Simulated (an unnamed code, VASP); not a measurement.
## One calculation of HfO2, two programs

```
CELL_PARAMETERS angstrom
3.48740 0.00000 0.00000
0.00000 3.48740 0.00000
0.00000 0.00000 5.33274
ATOMIC_POSITIONS crystal
Hf 0.50000 0.50000 0.50000
Hf 0.00000 0.00000 0.00000
O 0.00000 0.50000 0.69616
O 0.50000 0.00000 0.80384
O 0.50000 0.00000 0.30384
O 0.00000 0.50000 0.19616
```

Change from the starting cell: strain -0.025 along x and y, +0.025 along z, atoms carried along.

Alike in both runs: task single point; functional r2SCAN; k mesh 6 × 6 × 6; occupations gaussian, width 0.05 eV; no spin polarisation.

|  | VASP | unnamed code |
| --- | --- | --- |
| version | VASP 6.6.1 | unnamed code |
| potentials or method | VASP PAW PBE potentials, release 64 (Hf_pv, O) | scalar-relativistic, plane waves, PAW |
| plane-wave cutoff (eV) | 520 | 500 |
| valence electrons in the cell | 44 | 76 |

```csv
,VASP,unnamed code,unnamed code less VASP
gap on the k mesh at the Fermi level (eV),5.24,5.25,+0.009
least direct gap on the mesh (eV),5.29,5.31,+0.017
pressure (GPa),4.7,8.4,+3.69
"traceless stress, the component that is largest in VASP (GPa)",-12.88,-12.78,+0.108
rms of the force components (eV/Å),0.062,0.029,-0.0334
```

VASP's potentials were made for PBE, not for r2SCAN. Atom by atom the forces differ by 0.033 eV/Å (rms over components). The functional is the same, so the differences come from potentials, cutoffs and numerics. VASP's potentials hold 44 valence electrons a cell and the unnamed code's 76, so a difference there can come from the potentials and not from the codes.

Neither program's run includes spin-orbit coupling.

How long it took:

- unnamed code: 5.7 s of wall time on 2 threads of an Intel Xeon Platinum 8375C (Ice Lake), started by `dft run input.yaml --threads 2 --pin off --max-ram 5120MiB --backend cpu --events-out ev --progress --plain --runs-dir out`.

Each run was timed once on a shared host, so it is rough. A run may also have computed things that aren't shown. The unnamed code was a development build. These times show the scale of the cost.
